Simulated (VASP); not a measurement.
Input of a VASP 6.6.1 run:

INCAR

```
SYSTEM = ZnSe
ALGO = Normal
EDIFF = 1E-7
ENCUT = 520
GGA = PS
ISIF = 2
ISMEAR = 0
LASPH = .TRUE.
LCHARG = .FALSE.
LREAL = .FALSE.
LWAVE = .FALSE.
NBANDS = 16
NELM = 100
PREC = Accurate
SIGMA = 0.02
```

Contents of KPOINTS:

```
k-points
0
G
  8 8 8
  0 0 0
```

File POSCAR:

```
ZnSe
1.0
   -0.0566760000      2.9224129260      2.9224129260
    2.9224129260     -0.0566760000      2.9224129260
    2.9224129260      2.9224129260     -0.0566760000
Zn Se
1 1
Direct
   -0.0101868563     -0.0101868563     -0.0101868563
    0.7601868563      0.7601868563      0.7601868563
```

Potentials or basis: VASP PAW PBE potentials, release 64 (Zn, Se).

The run is started by

```sh
$ cat potpaw_PBE.64/Zn/POTCAR potpaw_PBE.64/Se/POTCAR > POTCAR
$ mpirun -np 1 vasp_std > vasp.out
```

Problem. Estimate the band gap on the k mesh.

Solution. 0.69 eV.

Problem. What does it give for the largest force?

Solution. 1.400 eV/Å.

Problem. Estimate the pressure.

Solution. -4.7 GPa.

Stress tensor (GPa, compression positive):
```
-4.72  2.62  2.62
 2.62 -4.72  2.62
 2.62  2.62 -4.72
```

Caveat: the cell differs from its parent crystal (strained and its atoms moved); the cell stands under tension; the PAW data sets were made with another functional, which shifts forces and pressure a little.

Cost: the PBEsol single point behind this (2 atoms in its input) took 56 s on one MPI rank of Intel Xeon 8259CL. The host was shared with other jobs, which can slow a run.
